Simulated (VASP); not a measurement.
Hg:

```
Hg
1.0
     1.72900    0.99824    2.22800
    -1.72900    0.99824    2.22800
     0.00000   -1.99648    2.22800
Hg
1
Direct
  0.00000 0.00000 0.00000
```

| Property | Result |
| --- | --- |
| Program | VASP 6.6.1 |
| Task | relaxation of cell and atoms |
| Functional | RPBE |
| Potentials or basis | VASP PAW PBE potentials, release 64 (Hg_sv_GW) |
| Cutoff | 550 eV |
| k mesh | 11 × 11 × 11 |
| Occupations | fermi-dirac, width 0.1 eV |
| Spin | no spin polarisation |

At the start: pressure 8.9 GPa; volume 23.07 Å³/atom.

Task: Where does the relaxation end?

Result: Over 5 steps the energy falls by 125.4 meV/atom and the volume is 30.04 Å³/atom (+30.2 %); space group R-3m (No. 166, to 0.1 Å) before and after.

Step by step:
| step | energy change (eV) | largest force (eV/Å) | pressure (GPa) | volume (Å³) |
| --- | --- | --- | --- | --- |
| 1 | 0.0000 | 0.0000 | 8.86 | 23.07 |
| 2 | -0.1188 | 0.0000 | 1.13 | 27.60 |
| 3 | -0.1231 | 0.0000 | 0.57 | 28.45 |
| 4 | -0.1254 | 0.0000 | -0.05 | 30.20 |
| 5 | -0.1254 | 0.0000 | -0.01 | 30.04 |

Final structure:
```yaml
crystal:
  lattice:
    - [1.87951, 1.08513, 2.45508]
    - [-1.87951, 1.08513, 2.45508]
    - [0.00000, -2.17027, 2.45508]
  atoms:
    - { symbol: Hg, position: [0.00000, 0.00000, 0.00000] }
```

Caveat: the volume moved by over 15 % at a fixed basis, so the end points are rough; the PAW data sets were made with another functional, which shifts forces and pressure a little.

Run time: the RPBE cell relaxation behind this needed 66 s of wall time on one MPI rank of Intel Xeon 6975P-C (Granite Rapids). Launch command: `mpirun -np 1 vasp_std > vasp.out`. The host was shared with other jobs.
